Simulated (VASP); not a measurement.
# NaI in VASP: notebook

The runs below take NaI through single point, with PBE.

All numbers are computed with VASP 6.6.1; they aren't measurements. Logs are shortened: lines on timing, memory, paths and dates and some standing lists are left out, and cuts for length are marked.

### Step 1. The cell of the first run

The typed cell holds 2 atoms: a = 3.854 Å, b = 3.854 Å, c = 3.854 Å, α = 60.00°, β = 60.00°, γ = 60.00°.

### Step 2. Single point, PBE

Input file INCAR:

```
SYSTEM = NaI
ALGO = Normal ; EDIFF = 1E-6
ENCUT = 500 ; GGA = PE
GGA_COMPAT = .FALSE. ; ISIF = 2
ISMEAR = 0 ; LASPH = .TRUE.
LCHARG = .TRUE. ; LELF = .TRUE.
LREAL = .FALSE. ; LVHAR = .TRUE.
LWAVE = .FALSE. ; NBANDS = 14
NELM = 120 ; PREC = Accurate
SIGMA = 0.01
```

Input file KPOINTS:

```
Automatic mesh
0
Gamma
  1 1 1
  0.5 0.5 0.5
```

Input file POSCAR:

```
NaI
1.0
    0.0000000000      2.7253065100      2.7253065100
    2.7253065100      0.0000000000      2.7253065100
    2.7253065100      2.7253065100      0.0000000000
Na I
1 1
Direct
    0.0000000000      0.0000000000      0.0000000000
    0.5250000000      0.5000000000      0.4850000000
```

Potentials or basis: VASP PAW PBE potentials, release 64 (Na_pv, I).

On the command line:

```
$ cat potpaw_PBE.64/Na_pv/POTCAR potpaw_PBE.64/I/POTCAR > POTCAR
$ mpirun -np 1 vasp_std > vasp.out
```

OUTCAR:

```text
SYSTEM = NaI
   EDIFF = 1E-6
   ENCUT = 500
   GGA = PE
   ISIF = 2
   ISMEAR = 0
   LASPH = .TRUE.
   LREAL = .FALSE.
   NELM = 120
   PREC = Accurate

 ion  position               nearest neighbor table
   1  0.000  0.000  0.000-   2 2.66   2 2.69   2 2.70   2 2.75   2 2.77   2 2.79
   2  0.525  0.500  0.485-   1 2.66   1 2.69   1 2.70   1 2.75   1 2.77   1 2.79

  LATTYP: Found a face centered cubic cell.
 ALAT       =     5.4506130200

  Lattice vectors:

 A1 = (   0.0000000000,   2.7253065100,   2.7253065100)
 A2 = (   2.7253065100,   0.0000000000,   2.7253065100)
 A3 = (   2.7253065100,   2.7253065100,   0.0000000000)

Analysis of symmetry for initial positions (statically):
=====================================================================
 Subroutine PRICEL returns:
 Original cell was already a primitive cell.

 Routine SETGRP: Setting up the symmetry group for a
 face centered cubic supercell.

 Subroutine GETGRP returns: Found  1 space group operations
 (whereof  1 operations were pure point group operations)
 out of a pool of 48 trial point group operations.

The static configuration has the point symmetry C_1 .

Analysis of symmetry for dynamics (positions and initial velocities):
=====================================================================
 Subroutine PRICEL returns:
 Original cell was already a primitive cell.

 Routine SETGRP: Setting up the symmetry group for a
 face centered cubic supercell.

 Subroutine GETGRP returns: Found  1 space group operations
 (whereof  1 operations were pure point group operations)
 out of a pool of 48 trial point group operations.

The dynamic configuration has the point symmetry C_1 .

 Subroutine INISYM returns: Found  1 space group operations
 (whereof  1 operations are pure point group operations),
 and found     1 'primitive' translations

----------------------------------------------------------------------------------------

                                     Primitive cell

  volume of cell :      40.4833

  direct lattice vectors                    reciprocal lattice vectors
     0.000000000  2.725306510  2.725306510    -0.183465602  0.183465602  0.183465602
     2.725306510  0.000000000  2.725306510     0.183465602 -0.183465602  0.183465602
     2.725306510  2.725306510  0.000000000     0.183465602  0.183465602 -0.183465602

  length of vectors
     3.854165428  3.854165428  3.854165428     0.317771744  0.317771744  0.317771744

  position of ions in fractional coordinates (direct lattice)
     0.000000000  0.000000000  0.000000000
     0.525000000  0.500000000  0.485000000

  ion indices of the primitive-cell ions
   primitive index   ion index
                 1           1
                 2           2

----------------------------------------------------------------------------------------

 KPOINTS: Automatic mesh

Automatic generation of k-mesh.
 Grid dimensions read from file:
 generate k-points for:    1    1    1

 Generating k-lattice:

  Cartesian coordinates                     Fractional coordinates (reciprocal lattice)
    -0.183465602  0.183465602  0.183465602     1.000000000  0.000000000  0.000000000
     0.183465602 -0.183465602  0.183465602     0.000000000  1.000000000  0.000000000
     0.183465602  0.183465602 -0.183465602     0.000000000  0.000000000  1.000000000

  Length of vectors
     0.317771744  0.317771744  0.317771744

  Shift w.r.t. Gamma in fractional coordinates (k-lattice)
     0.500000000  0.500000000  0.500000000

 Subroutine IBZKPT returns following result:
 ===========================================

 Found      4 irreducible k-points:

 Following reciprocal coordinates:
            Coordinates               Weight
  0.500000  0.500000  0.500000      1.000000
  0.500000  0.000000  0.000000      1.000000
  0.000000  0.000000  0.500000      1.000000
  0.000000  0.500000  0.000000      1.000000
   k-points           NKPTS =      4   k-points in BZ     NKDIM =      4   number of bands    NBANDS=     14
   number of dos      NEDOS =    301   number of ions     NIONS =      2
   total plane-waves  NPLWV =  21952
   dimension x,y,z NGX =    28 NGY =   28 NGZ =   28
   dimension x,y,z NGXF=    56 NGYF=   56 NGZF=   56
   ions per type =               1   1
   NGX,Y,Z   is equivalent  to a cutoff of  12.08, 12.08, 12.08 a.u.
   NGXF,Y,Z  is equivalent  to a cutoff of  24.16, 24.16, 24.16 a.u.
 SYSTEM =  NaI
   PREC   = accura    normal or accurate (medium, high low for compatibility)
   ISTART =      0    job   : 0-new  1-cont  2-samecut
   ICHARG =      2    charge: 1-file 2-atom 10-const
   ISPIN  =      1    spin polarized calculation?
   LNONCOLLINEAR =      F non collinear calculations
   LSORBIT =      F    spin-orbit coupling
   LASPH  =      T    aspherical Exc in radial PAW
   ENCUT  =  500.0 eV  36.75 Ry    6.06 a.u.   7.03  7.03  7.03*2*pi/ulx,y,z
   NELM   =    120;   NELMIN=  2; NELMDL= -5     # of ELM steps
   EDIFF  = 0.1E-05   stopping-criterion for ELM
   LREAL  =      F    real-space projection
   EDIFFG = 0.1E-04   stopping-criterion for IOM
   NSW    =      0    number of steps for IOM
   IBRION =     -1    ionic relax: 0-MD 1-quasi-New 2-CG
   NFREE  =      0    steps in history (QN), initial steepest desc. (CG)
   ISIF   =      2    stress and relaxation
   ISYM   =      2    0-nonsym 1-usesym 2-fastsym
   POTIM  = 0.5000    time-step for ionic-motion
   TEBEG  =    0.0;   TEEND  =   0.0 temperature during run
   PSTRESS=    0.0 pullay stress
   NELECT =      14.0000    total number of electrons
   NUPDOWN=      -1.0000    fix difference up-down
   EMIN   =  10.00;   EMAX   =-10.00  energy-range for DOS
   EFERMI =   0.00;   METHOD = LEGACY
   ISMEAR =     0;   SIGMA  =   0.01  broadening in eV -4-tet -1-fermi 0-gaus
   EFERMI_NEDOS =   21; number of points for ismear=-14 and -15
   IALGO  =     38    algorithm
   IMIX   =      4    mixing-type and parameters
     AMIX     =   0.40;   BMIX     =  1.00
     AMIX_MAG =   1.60;   BMIX_MAG =  1.00
  volume/ion in A,a.u.               =      20.24       136.60
  Fermi-wavevector in a.u.,A,eV,Ry     =   1.149103  2.171489 17.965635  1.320437
  Thomas-Fermi vector in A             =   2.285774
   LORBIT       =      0    0 simple, 1 ext, 2 COOP (PROOUT), +10 PAW based schemes
   GGA     = PE    functional components
   LHFCALC =     F    Hartree Fock is set to
   AEXX    =    0.0000 exact exchange contribution
   IVDW    =     0    specifies the selected vdW correction
   LEPSILON=     F    determine dielectric tensor
   LRPA    =     F    only Hartree local field effects (RPA)
 non-spin polarized calculation
 Gauss-broadening in eV      SIGMA  =   0.01
  energy-cutoff  :      500.00
  volume of cell :       40.48
 maximum number of plane-waves:      1056
   NGX = 13   NGY = 13   NGZ = 13

 number of electron      14.0000002 magnetization

 Free energy of the ion-electron system (eV)
  ---------------------------------------------------
  ext. energy  EPLUGINS =         0.00000000
  ---------------------------------------------------
  free energy    TOTEN  =        -2.99088035 eV

  energy without entropy =       -2.99088035  energy(sigma->0) =       -2.99088035

 E-fermi :   5.3537     XC(G=0):  -9.8603

 val. band max:        5.2711398734   @ k =   0.0000   0.5000   0.0000
 cond. band min:      11.0185213484   @ k =   0.0000   0.5000   0.0000
 fundamental gap:      5.7473814750
 Fermi energy:         5.3537188998

 k-point     1 :       0.5000    0.5000    0.5000
  band No.  band energies     occupation
      1     -17.3791      2.00000
      2     -17.3201      2.00000
      3     -17.3187      2.00000
      4      -5.8279      2.00000
      5       1.2319      2.00000
      6       5.2658      2.00000
      7       5.2702      2.00000
      8      11.0201      0.00000
      9      13.5663      0.00000
     10      13.5704      0.00000
     11      16.6928      0.00000
     12      19.9220      0.00000
     13      19.9893      0.00000
     14      19.9955      0.00000

 k-point     2 :       0.5000    0.0000    0.0000
  band No.  band energies     occupation
      1     -17.3779      2.00000
      2     -17.3205      2.00000
      3     -17.3190      2.00000
      4      -5.8286      2.00000
      5       1.2314      2.00000
      6       5.2638      2.00000
      7       5.2644      2.00000
      8      11.0281      0.00000
      9      13.5690      0.00000
     10      13.5701      0.00000
     11      16.7063      0.00000
     12      19.9540      0.00000
     13      19.9700      0.00000
     14      19.9901      0.00000

 k-point     3 :       0.0000    0.0000    0.5000
  band No.  band energies     occupation
      1     -17.3788      2.00000
      2     -17.3204      2.00000
      3     -17.3186      2.00000
      4      -5.8281      2.00000
      5       1.2318      2.00000
      6       5.2651      2.00000
      7       5.2691      2.00000
      8      11.0220      0.00000
      9      13.5672      0.00000
     10      13.5701      0.00000
     11      16.6960      0.00000
     12      19.9223      0.00000
     13      19.9892      0.00000
     14      19.9982      0.00000

 k-point     4 :       0.0000    0.5000    0.0000
  band No.  band energies     occupation
      1     -17.3793      2.00000
      2     -17.3196      2.00000
      3     -17.3191      2.00000
      4      -5.8278      2.00000
      5       1.2320      2.00000
      6       5.2664      2.00000
      7       5.2711      2.00000
      8      11.0185      0.00000
      9      13.5656      0.00000
     10      13.5707      0.00000
     11      16.6902      0.00000
     12      19.9252      0.00000
     13      19.9786      0.00000
     14      20.0003      0.00000

------------------------ aborting loop because EDIFF is reached ----------------------------------------

  FORCE on cell =-STRESS in cart. coord.  units (eV):
  Direction    XX          YY          ZZ          XY          YZ          ZX
  --------------------------------------------------------------------------------------
  -------------------------------------------------------------------------------------
  Total        8.7547950      8.7234334      8.8557589      0.0139968     -0.0235499      0.0353175
  in kB      346.4818656    345.2406913    350.4776363      0.5539405     -0.9320154      1.3977335
  external PRESSURE =     347.4000644 kB  Pullay stress =       0.0000000 kB

 VOLUME and BASIS-vectors are now :
 -----------------------------------------------------------------------------
  energy-cutoff  :      500.00
  volume of cell :       40.48
      direct lattice vectors                 reciprocal lattice vectors
     0.000000000  2.725306510  2.725306510    -0.183465602  0.183465602  0.183465602
     2.725306510  0.000000000  2.725306510     0.183465602 -0.183465602  0.183465602
     2.725306510  2.725306510  0.000000000     0.183465602  0.183465602 -0.183465602

 POSITION                                       TOTAL-FORCE (eV/Angst)
 -----------------------------------------------------------------------------------
      0.00000      0.00000      0.00000        -0.308205      0.204755      0.519345
      2.68443      2.75256      2.79344         0.308205     -0.204755     -0.519345
 -----------------------------------------------------------------------------------
    total drift:                                0.000015      0.000005     -0.000008

  FREE ENERGIE OF THE ION-ELECTRON SYSTEM (eV)
  ---------------------------------------------------
  free  energy   TOTEN  =        -2.9908803451 eV

  energy  without entropy=       -2.9908803451  energy(sigma->0) =       -2.99088035
```

Run time: 7.1 s. Hardware: 1 thread of AMD EPYC 7R13, shared host; peak memory 0.12 GiB.

What came out:

| Quantity | Value |
| --- | --- |
| Free energy | -2.9909 eV |
| Pressure | 34.7 GPa |
| Largest force | 0.638 eV/Å |
| Band gap on the k mesh | 5.75 eV, direct |

Forces in eV/Å, atoms in the order of the input:
```
Na  -0.308  0.205  0.519
I    0.308 -0.205 -0.519
```

Caveat: the k points lie up to 2.00 Å⁻¹ apart; spin-orbit coupling is left out, which moves the levels of the heavy elements. A k mesh can miss the band edges.

### Step 3. Single point, PBE

Input file INCAR:

```
ALGO = Normal
EDIFF = 1E-6
ENCUT = 500
GGA = PE
GGA_COMPAT = False
ISIF = 2
ISMEAR = 0
LASPH = True
LCHARG = True
LELF = True
LREAL = False
LVHAR = True
LWAVE = False
NBANDS = 14
NELM = 120
PREC = Accurate
SIGMA = 0.01
```

Input file KPOINTS:

```
k-points
0
Gamma
  2 2 2
```

POSCAR: that of step 2 with these lines changed.

```diff
@@ -9,2 +9,2 @@
     0.0000000000      0.0000000000      0.0000000000
-    0.5250000000      0.5000000000      0.4850000000
+    0.5000000000      0.5000000000      0.5000000000
```

Potentials or basis: VASP PAW PBE potentials, release 64 (Na_pv, I).

On the command line:

```
$ cat potpaw_PBE.64/Na_pv/POTCAR potpaw_PBE.64/I/POTCAR > POTCAR
$ mpirun -np 1 vasp_std > vasp.out
```

OUTCAR:

```text
EDIFF = 1E-6
   ENCUT = 500
   GGA = PE
   ISIF = 2
   ISMEAR = 0
   LASPH = True
   LREAL = False
   NELM = 120
   PREC = Accurate

 ion  position               nearest neighbor table
   1  0.000  0.000  0.000-   2 2.73   2 2.73   2 2.73   2 2.73   2 2.73   2 2.73
   2  0.500  0.500  0.500-   1 2.73   1 2.73   1 2.73   1 2.73   1 2.73   1 2.73

  LATTYP: Found a face centered cubic cell.
 ALAT       =     5.4506130200

  Lattice vectors:

 A1 = (   0.0000000000,   2.7253065100,   2.7253065100)
[... 214 lines left out ...]
------------------------ aborting loop because EDIFF is reached ----------------------------------------

  FORCE on cell =-STRESS in cart. coord.  units (eV):
  Direction    XX          YY          ZZ          XY          YZ          ZX
  --------------------------------------------------------------------------------------
  -------------------------------------------------------------------------------------
  Total        9.7288490      9.7288490      9.7288490     -0.0000000     -0.0000000      0.0000000
  in kB      385.0312590    385.0312590    385.0312590     -0.0000000     -0.0000000      0.0000000
  external PRESSURE =     385.0312590 kB  Pullay stress =       0.0000000 kB

 VOLUME and BASIS-vectors are now :
 -----------------------------------------------------------------------------
  energy-cutoff  :      500.00
  volume of cell :       40.48
      direct lattice vectors                 reciprocal lattice vectors
     0.000000000  2.725306510  2.725306510    -0.183465602  0.183465602  0.183465602
     2.725306510  0.000000000  2.725306510     0.183465602 -0.183465602  0.183465602
     2.725306510  2.725306510  0.000000000     0.183465602  0.183465602 -0.183465602

 POSITION                                       TOTAL-FORCE (eV/Angst)
 -----------------------------------------------------------------------------------
      0.00000      0.00000      0.00000         0.000000      0.000000      0.000000
      2.72531      2.72531      2.72531        -0.000000      0.000000     -0.000000
 -----------------------------------------------------------------------------------
    total drift:                                0.000000      0.000000      0.000000

  FREE ENERGIE OF THE ION-ELECTRON SYSTEM (eV)
  ---------------------------------------------------
  free  energy   TOTEN  =        -2.5625380262 eV

  energy  without entropy=       -2.5625380262  energy(sigma->0) =       -2.56253803
```

stdout:

```text
POSCAR found type information on POSCAR NaI
 POSCAR found :  2 types and       2 ions
 scaLAPACK will be used
 LDA part: xc-table for (Slater+PW92), standard interpolation
 POSCAR, INCAR and KPOINTS ok, starting setup
 FFT: planning ... GRIDC
 FFT: planning ... GRID_SOFT
 FFT: planning ... GRID
 WAVECAR not read
 entering main loop
```

Run time: 5.7 s. Hardware: 1 thread of AMD EPYC 7R13, shared host; peak memory 0.12 GiB.

What came out:

* Free energy: -2.5625 eV
* Pressure: 38.5 GPa
* Band gap on the k mesh: 3.77 eV, indirect (least direct gap 5.60 eV)

Caveat: the k points lie up to 1.00 Å⁻¹ apart; spin-orbit coupling is left out, which moves the levels of the heavy elements.
